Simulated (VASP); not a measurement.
Input of a VASP 6.6.1 run:

Contents of INCAR:

```
SYSTEM = CaB6
PREC = Accurate
ENCUT = 520
EDIFF = 1E-6
ISMEAR = 0
SIGMA = 0.1
LREAL = .FALSE.
LASPH = .TRUE.
NELM = 60
ALGO = Normal
ISIF = 2
LWAVE = .FALSE.
LCHARG = .FALSE.
GGA = PE
NBANDS = 23
```

KPOINTS

```
regular mesh
0
G
  6 6 6
  0 0 0
```

File POSCAR:

```
CaB6
1.0
    4.1479656155      0.0000000000      0.0000000000
    0.0000000000      4.1479656155      0.0000000000
    0.0000000000      0.0000000000      4.1479656155
Ca B
1 6
Direct
    0.5000000000      0.5000000000      0.5000000000
    0.0000000000      0.0000000000      0.2982961721
    0.0000000000      0.0000000000      0.7017038279
    0.2982961721      0.0000000000      0.0000000000
    0.7017038279      0.0000000000      0.0000000000
    0.0000000000      0.2982961721      0.0000000000
    0.0000000000      0.7017038279      0.0000000000
```

Potentials or basis: VASP PAW PBE potentials, release 64 (Ca_sv, B).

Run with:

```console
$ cat potpaw_PBE.64/Ca_sv/POTCAR potpaw_PBE.64/B/POTCAR > POTCAR
$ mpirun -np 1 vasp_std > vasp.out
```

Question: Estimate the pressure.

Answer: 0.0 GPa.

Question: Predict the band gap on the k mesh.

Answer: 0.11 eV (least direct gap 0.14 eV).

Question: Predict the largest force.

Answer: 0.021 eV/Å.

Forces on the atoms (eV/Å):
```
Ca   0.000  0.000  0.000
B    0.000  0.000  0.021
B    0.000  0.000 -0.021
B    0.021  0.000  0.000
B   -0.021  0.000  0.000
B    0.000  0.021  0.000
B    0.000 -0.021  0.000
```

**The experiment to reproduce.**

From “Bulk Band Gaps in Divalent Hexaborides”, 2001, arxiv:cond-mat/0107429, for a bulk crystal of CaB6: band gap 1.15 eV.

Measured gap of CaB6: 1.15 eV (“Bulk Band Gaps in Divalent Hexaborides”, 2001, arxiv:cond-mat/0107429). This calculation gives 0.11 eV (-1.04 eV). So large a miss can be the level of theory's own, or it may mean another phase, state or a wrong row. The value is that of PBE on a finite k mesh, which can miss the band edges, without temperature or zero-point motion. Semilocal functionals fall short of measured gaps as a rule.

The PBE single point behind this (7 atoms in its input) took 14 s of wall time on one MPI rank of Intel Xeon 6975P-C (Granite Rapids). The host was shared with other jobs.
